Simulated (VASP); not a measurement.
# Li2S (Fm-3m) in VASP: further runs

Runs on Li2S. Level: PBE. Tasks: single point, relaxation of volume and atoms at fixed shape.

Everything below comes from runs of VASP 6.6.1. Logs are shortened: lines on timing, memory, paths and dates and some standing lists are left out, and cuts for length are marked.

## 1. The cell of the first run

It takes space group Fm-3m (No. 225, cubic). The conventional cell has a = 5.706 Å, b = 5.706 Å, c = 5.706 Å, α = 90.00°, β = 90.00°, γ = 90.00°. Li (site symmetry -43m) has 4 S at 2.47 Å and 6 Li at 2.85 Å within 3.3 Å. S (site symmetry m-3m) has 8 Li at 2.47 Å within 3.3 Å.

## 2. Single point, PBE

The input, INCAR:

```
SYSTEM = Li2S
ALGO     = Normal         ! electronic algorithm
EDIFF    = 1E-6           ! SCF threshold, eV
ENCUT    = 750            ! plane-wave cutoff, eV
GGA      = PE             ! functional
GGA_COMPAT= .FALSE.      
ISIF     = 2              ! what is computed and relaxed
ISMEAR   = -1             ! smearing method
LASPH    = .TRUE.         ! aspherical terms in the spheres
LCHARG   = .FALSE.        ! write CHGCAR
LREAL    = .FALSE.        ! projectors in reciprocal space
LWAVE    = .FALSE.        ! write WAVECAR
NBANDS   = 13             ! bands
NELM     = 120            ! most SCF steps
PREC     = Accurate       ! precision mode
SIGMA    = 0.05           ! smearing width, eV
```

The input, KPOINTS:

```
k-points
0
G
  5 5 5
  0 0 0
```

The input, POSCAR:

```
Li2S
1.0
    0.0000000000      2.8530286369      2.8530286369
    2.8530286369      0.0000000000      2.8530286369
    2.8530286369      2.8530286369      0.0000000000
Li S
2 1
Direct
    0.2500000000      0.2500000000      0.2500000000
    0.7500000000      0.7500000000      0.7500000000
    0.0000000000      0.0000000000      0.0000000000
```

Potentials or basis: VASP PAW PBE potentials, release 64 (Li_sv, S).

The run is started by

```sh
cat potpaw_PBE.64/Li_sv/POTCAR potpaw_PBE.64/S/POTCAR > POTCAR
mpirun -np 1 vasp_std > vasp.out
```

OUTCAR:

```text
SYSTEM = Li2S
   EDIFF = 1E-6
   ENCUT = 750
   GGA = PE
   ISIF = 2
   ISMEAR = -1
   LASPH = .TRUE.
   LREAL = .FALSE.
   NELM = 120
   PREC = Accurate

 ion  position               nearest neighbor table
   1  0.250  0.250  0.250-   3 2.47   3 2.47   3 2.47   3 2.47
   2  0.750  0.750  0.750-   3 2.47   3 2.47   3 2.47   3 2.47
   3  0.000  0.000  0.000-   1 2.47   2 2.47   2 2.47   2 2.47   2 2.47   1 2.47   1 2.47   1 2.47

  LATTYP: Found a face centered cubic cell.
 ALAT       =     5.7060572738

  Lattice vectors:

 A1 = (   0.0000000000,   2.8530286369,   2.8530286369)
 A2 = (   2.8530286369,   0.0000000000,   2.8530286369)
 A3 = (   2.8530286369,   2.8530286369,   0.0000000000)

Analysis of symmetry for initial positions (statically):
=====================================================================
 Subroutine PRICEL returns:
 Original cell was already a primitive cell.

 Routine SETGRP: Setting up the symmetry group for a
 face centered cubic supercell.

 Subroutine GETGRP returns: Found 48 space group operations
 (whereof 48 operations were pure point group operations)
 out of a pool of 48 trial point group operations.

The static configuration has the point symmetry O_h .

Analysis of symmetry for dynamics (positions and initial velocities):
=====================================================================
 Subroutine PRICEL returns:
 Original cell was already a primitive cell.

 Routine SETGRP: Setting up the symmetry group for a
 face centered cubic supercell.

 Subroutine GETGRP returns: Found 48 space group operations
 (whereof 48 operations were pure point group operations)
 out of a pool of 48 trial point group operations.

The dynamic configuration has the point symmetry O_h .

 Subroutine INISYM returns: Found 48 space group operations
 (whereof 48 operations are pure point group operations),
 and found     1 'primitive' translations

----------------------------------------------------------------------------------------

                                     Primitive cell

  volume of cell :      46.4460

  direct lattice vectors                    reciprocal lattice vectors
     0.000000000  2.853028637  2.853028637    -0.175252359  0.175252359  0.175252359
     2.853028637  0.000000000  2.853028637     0.175252359 -0.175252359  0.175252359
     2.853028637  2.853028637  0.000000000     0.175252359  0.175252359 -0.175252359

  length of vectors
     4.034791792  4.034791792  4.034791792     0.303545991  0.303545991  0.303545991

  position of ions in fractional coordinates (direct lattice)
     0.250000000  0.250000000  0.250000000
     0.750000000  0.750000000  0.750000000
     0.000000000  0.000000000  0.000000000

  ion indices of the primitive-cell ions
   primitive index   ion index
                 1           1
                 2           2
                 3           3

----------------------------------------------------------------------------------------

 KPOINTS: k-points

Automatic generation of k-mesh.
 Grid dimensions read from file:
 generate k-points for:    5    5    5

 Generating k-lattice:

  Cartesian coordinates                     Fractional coordinates (reciprocal lattice)
    -0.035050472  0.035050472  0.035050472     0.200000000  0.000000000  0.000000000
     0.035050472 -0.035050472  0.035050472     0.000000000  0.200000000  0.000000000
     0.035050472  0.035050472 -0.035050472     0.000000000  0.000000000  0.200000000

  Length of vectors
     0.060709198  0.060709198  0.060709198

  Shift w.r.t. Gamma in fractional coordinates (k-lattice)
     0.000000000  0.000000000  0.000000000

 Subroutine IBZKPT returns following result:
 ===========================================

 Found     10 irreducible k-points:

 Following reciprocal coordinates:
            Coordinates               Weight
  0.000000  0.000000  0.000000      1.000000
  0.200000  0.000000  0.000000      8.000000
  0.400000  0.000000  0.000000      8.000000
  0.200000  0.200000  0.000000      6.000000
  0.400000  0.200000  0.000000     24.000000
 -0.400000  0.200000  0.000000     24.000000
 -0.200000  0.200000  0.000000     12.000000
  0.400000  0.400000  0.000000      6.000000
 -0.400000  0.400000  0.000000     12.000000
 -0.400000  0.400000  0.200000     24.000000
   k-points           NKPTS =     10   k-points in BZ     NKDIM =     10   number of bands    NBANDS=     13
   number of dos      NEDOS =    301   number of ions     NIONS =      3
   total plane-waves  NPLWV =  46656
   dimension x,y,z NGX =    36 NGY =   36 NGZ =   36
   dimension x,y,z NGXF=    72 NGYF=   72 NGZF=   72
   ions per type =               2   1
   NGX,Y,Z   is equivalent  to a cutoff of  14.83, 14.83, 14.83 a.u.
   NGXF,Y,Z  is equivalent  to a cutoff of  29.67, 29.67, 29.67 a.u.
 SYSTEM =  Li2S
   PREC   = accura    normal or accurate (medium, high low for compatibility)
   ISTART =      0    job   : 0-new  1-cont  2-samecut
   ICHARG =      2    charge: 1-file 2-atom 10-const
   ISPIN  =      1    spin polarized calculation?
   LNONCOLLINEAR =      F non collinear calculations
   LSORBIT =      F    spin-orbit coupling
   LASPH  =      T    aspherical Exc in radial PAW
   ENCUT  =  750.0 eV  55.12 Ry    7.42 a.u.   9.01  9.01  9.01*2*pi/ulx,y,z
   NELM   =    120;   NELMIN=  2; NELMDL= -5     # of ELM steps
   EDIFF  = 0.1E-05   stopping-criterion for ELM
   LREAL  =      F    real-space projection
   EDIFFG = 0.1E-04   stopping-criterion for IOM
   NSW    =      0    number of steps for IOM
   IBRION =     -1    ionic relax: 0-MD 1-quasi-New 2-CG
   NFREE  =      0    steps in history (QN), initial steepest desc. (CG)
   ISIF   =      2    stress and relaxation
   ISYM   =      2    0-nonsym 1-usesym 2-fastsym
   POTIM  = 0.5000    time-step for ionic-motion
   TEBEG  =    0.0;   TEEND  =   0.0 temperature during run
   PSTRESS=    0.0 pullay stress
   NELECT =      12.0000    total number of electrons
   NUPDOWN=      -1.0000    fix difference up-down
   EMIN   =  10.00;   EMAX   =-10.00  energy-range for DOS
   EFERMI =   0.00;   METHOD = LEGACY
   ISMEAR =    -1;   SIGMA  =   0.05  broadening in eV -4-tet -1-fermi 0-gaus
   EFERMI_NEDOS =   21; number of points for ismear=-14 and -15
   IALGO  =     38    algorithm
   IMIX   =      4    mixing-type and parameters
     AMIX     =   0.40;   BMIX     =  1.00
     AMIX_MAG =   1.60;   BMIX_MAG =  1.00
  volume/ion in A,a.u.               =      15.48       104.48
  Fermi-wavevector in a.u.,A,eV,Ry     =   1.042683  1.970386 14.792099  1.087189
  Thomas-Fermi vector in A             =   2.177359
   LORBIT       =      0    0 simple, 1 ext, 2 COOP (PROOUT), +10 PAW based schemes
   GGA     = PE    functional components
   LHFCALC =     F    Hartree Fock is set to
   AEXX    =    0.0000 exact exchange contribution
   IVDW    =     0    specifies the selected vdW correction
   LEPSILON=     F    determine dielectric tensor
   LRPA    =     F    only Hartree local field effects (RPA)
 non-spin polarized calculation
  energy-cutoff  :      750.00
  volume of cell :       46.45
 maximum number of plane-waves:      2182
   NGX = 17   NGY = 17   NGZ = 17

 number of electron      11.9999999 magnetization

 Free energy of the ion-electron system (eV)
  ---------------------------------------------------
  ext. energy  EPLUGINS =         0.00000000
  ---------------------------------------------------
  free energy    TOTEN  =       -11.99374674 eV

  energy without entropy =      -11.99374674  energy(sigma->0) =      -11.99374674

 E-fermi :   2.4663     XC(G=0):  -8.4912

 val. band max:        1.4381082631   @ k =   0.0000   0.0000   0.0000
 cond. band min:       5.1135510837   @ k =   0.4000   0.4000   0.0000
 fundamental gap:      3.6754428207
 Fermi energy:         2.4662888436

 k-point     1 :       0.0000    0.0000    0.0000
  band No.  band energies     occupation
      1     -42.7430      2.00000
      2     -42.7011      2.00000
      3      -9.5753      2.00000
      4       1.4381      2.00000
      5       1.4381      2.00000
      6       1.4381      2.00000
      7       5.6859      0.00000
      8       7.6656      0.00000
      9       7.6656      0.00000
     10       7.6656      0.00000
     11      12.6062      0.00000
     12      12.6062      0.00000
     13      13.8436      0.00000

 k-point     2 :       0.2000    0.0000    0.0000
  band No.  band energies     occupation
      1     -42.7387      2.00000
      2     -42.7049      2.00000
      3      -9.4394      2.00000
      4       0.1945      2.00000
      5       1.2412      2.00000
      6       1.2412      2.00000
      7       6.5311      0.00000
      8       8.1355      0.00000
      9       8.1355      0.00000
     10       8.4885      0.00000
     11      11.2573      0.00000
     12      11.2573      0.00000
     13      14.2101      0.00000

 k-point     3 :       0.4000    0.0000    0.0000
  band No.  band energies     occupation
      1     -42.7278      2.00000
      2     -42.7149      2.00000
      3      -9.1917      2.00000
      4      -1.2151      2.00000
      5       0.9747      2.00000
      6       0.9747      2.00000
      7       7.3818      0.00000
      8       8.0892      0.00000
      9       8.0892      0.00000
     10       9.6612      0.00000
     11      12.6854      0.00000
     12      12.6854      0.00000
     13      15.0449      0.00000

 k-point     4 :       0.2000    0.2000    0.0000
  band No.  band energies     occupation
      1     -42.7378      2.00000
      2     -42.7056      2.00000
      3      -9.3958      2.00000
      4       0.4406      2.00000
      5       0.8534      2.00000
      6       0.8534      2.00000
      7       6.4517      0.00000
      8       7.9467      0.00000
      9       8.8387      0.00000
     10       8.8387      0.00000
     11      10.1272      0.00000
     12      13.2408      0.00000
     13      15.2073      0.00000

 k-point     5 :       0.4000    0.2000    0.0000
  band No.  band energies     occupation
      1     -42.7304      2.00000
      2     -42.7122      2.00000
      3      -9.1840      2.00000
      4      -0.7180      2.00000
      5       0.5554      2.00000
      6       0.5578      2.00000
      7       6.5664      0.00000
      8       8.8770      0.00000
      9       9.0058      0.00000
     10       9.3339      0.00000
     11      11.7448      0.00000
     12      14.0445      0.00000
     13      15.4392      0.00000

 k-point     6 :      -0.4000    0.2000    0.0000
  band No.  band energies     occupation
      1     -42.7225      2.00000
      2     -42.7198      2.00000
      3      -9.0920      2.00000
      4      -1.1517      2.00000
      5       0.2029      2.00000
      6       0.6986      2.00000
      7       7.1517      0.00000
      8       8.6042      0.00000
      9       9.0911      0.00000
     10      10.4950      0.00000
     11      12.0383      0.00000
     12      12.3517      0.00000
     13      15.3180      0.00000

 k-point     7 :      -0.2000    0.2000    0.0000
  band No.  band energies     occupation
      1     -42.7327      2.00000
      2     -42.7102      2.00000
      3      -9.2634      2.00000
      4      -0.4997      2.00000
      5       0.4068      2.00000
      6       1.1178      2.00000
      7       7.5051      0.00000
      8       8.0258      0.00000
      9       9.0172      0.00000
     10       9.2294      0.00000
     11       9.7875      0.00000
     12      13.7286      0.00000
     13      15.5872      0.00000

 k-point     8 :       0.4000    0.4000    0.0000
  band No.  band energies     occupation
      1     -42.7294      2.00000
      2     -42.7129      2.00000
      3      -9.0782      2.00000
      4      -0.5785      2.00000
      5       0.1333      2.00000
      6       0.1333      2.00000
      7       5.1136      0.00000
      8       8.4244      0.00000
      9      11.3959      0.00000
     10      11.3959      0.00000
     11      12.5268      0.00000
     12      14.8737      0.00000
     13      15.2224      0.00000

 k-point     9 :      -0.4000    0.4000    0.0000
  band No.  band energies     occupation
      1     -42.7253      2.00000
      2     -42.7168      2.00000
      3      -9.0183      2.00000
      4      -0.5934      2.00000
      5      -0.4532      2.00000
      6       0.2040      2.00000
      7       5.6841      0.00000
      8       9.1561      0.00000
      9      11.2335      0.00000
     10      11.3719      0.00000
     11      12.2354      0.00000
     12      12.6457      0.00000
     13      15.0350      0.00000

 k-point    10 :      -0.4000    0.4000    0.2000
  band No.  band energies     occupation
      1     -42.7246      2.00000
      2     -42.7176      2.00000
      3      -9.0470      2.00000
      4      -0.7424      2.00000
      5      -0.1740      2.00000
      6       0.1807      2.00000
      7       6.7661      0.00000
      8       8.6760      0.00000
      9       9.6163      0.00000
     10      11.5749      0.00000
     11      11.8002      0.00000
     12      12.7157      0.00000
     13      15.4137      0.00000

------------------------ aborting loop because EDIFF is reached ----------------------------------------

  FORCE on cell =-STRESS in cart. coord.  units (eV):
  Direction    XX          YY          ZZ          XY          YZ          ZX
  --------------------------------------------------------------------------------------
  -------------------------------------------------------------------------------------
  Total       -0.0367310     -0.0367310     -0.0367310     -0.0000000     -0.0000000      0.0000000
  in kB       -1.2670548     -1.2670548     -1.2670548     -0.0000000     -0.0000000      0.0000000
  external PRESSURE =      -1.2670548 kB  Pullay stress =       0.0000000 kB

 VOLUME and BASIS-vectors are now :
 -----------------------------------------------------------------------------
  energy-cutoff  :      750.00
  volume of cell :       46.45
      direct lattice vectors                 reciprocal lattice vectors
     0.000000000  2.853028637  2.853028637    -0.175252359  0.175252359  0.175252359
     2.853028637  0.000000000  2.853028637     0.175252359 -0.175252359  0.175252359
     2.853028637  2.853028637  0.000000000     0.175252359  0.175252359 -0.175252359

 POSITION                                       TOTAL-FORCE (eV/Angst)
 -----------------------------------------------------------------------------------
      1.42651      1.42651      1.42651         0.000000      0.000000     -0.000000
      4.27954      4.27954      4.27954        -0.000000     -0.000000     -0.000000
      0.00000      0.00000      0.00000         0.000000     -0.000000      0.000000
 -----------------------------------------------------------------------------------
    total drift:                                0.000000      0.000000      0.000000

  FREE ENERGIE OF THE ION-ELECTRON SYSTEM (eV)
  ---------------------------------------------------
  free  energy   TOTEN  =       -11.9937467432 eV

  energy  without entropy=      -11.9937467431  energy(sigma->0) =      -11.99374674
```

It took 11 s on 1 thread of Intel Xeon Platinum 8259CL at 2.50GHz (Skylake/Cascade Lake), shared host; peak memory 0.19 GiB.

What came out:

- Free energy: -11.9937 eV
- Pressure: -0.1 GPa
- Band gap on the k mesh: 3.68 eV (least direct gap 4.25 eV)

Caveat: an odd mesh through Γ misses points on the zone boundary, where band edges can lie.

## 3. Single point, PBE

The input, INCAR:

```
PREC = Accurate
ENCUT = 750
EDIFF = 1E-6
ISMEAR = -1
SIGMA = 0.05
LREAL = False
LASPH = True
NELM = 120
ALGO = Normal
ISIF = 2
LWAVE = False
LCHARG = False
GGA = PE
NBANDS = 13
GGA_COMPAT = False
```

The input, KPOINTS:

```
Automatic mesh
0
Gamma
  5 5 5
```

POSCAR is that of step 2.

Potentials or basis: VASP PAW PBE potentials, release 64 (Li_sv, S).

The run is started by

```sh
cat potpaw_PBE.64/Li_sv/POTCAR potpaw_PBE.64/S/POTCAR > POTCAR
mpirun -np 1 vasp_std > vasp.out
```

It took 11 s on 1 thread of Intel Xeon Platinum 8259CL at 2.50GHz (Skylake/Cascade Lake), shared host; peak memory 0.19 GiB.

It converged, with:

```
Free energy            : -11.9937 eV
Pressure               : -0.1 GPa
Band gap on the k mesh : 3.68 eV (least direct gap 4.25 eV)
```

Levels at points of the mesh, in eV from the valence-band top:
```csv
k point,band 4,band 5,band 6,band 7,band 8,band 9
"(0.00, 0.00, 0.00)",0.00,0.00,0.00,4.25,6.23,6.23
```

Caveat: an odd mesh through Γ misses points on the zone boundary, where band edges can lie.

[end of part 1 of 2]
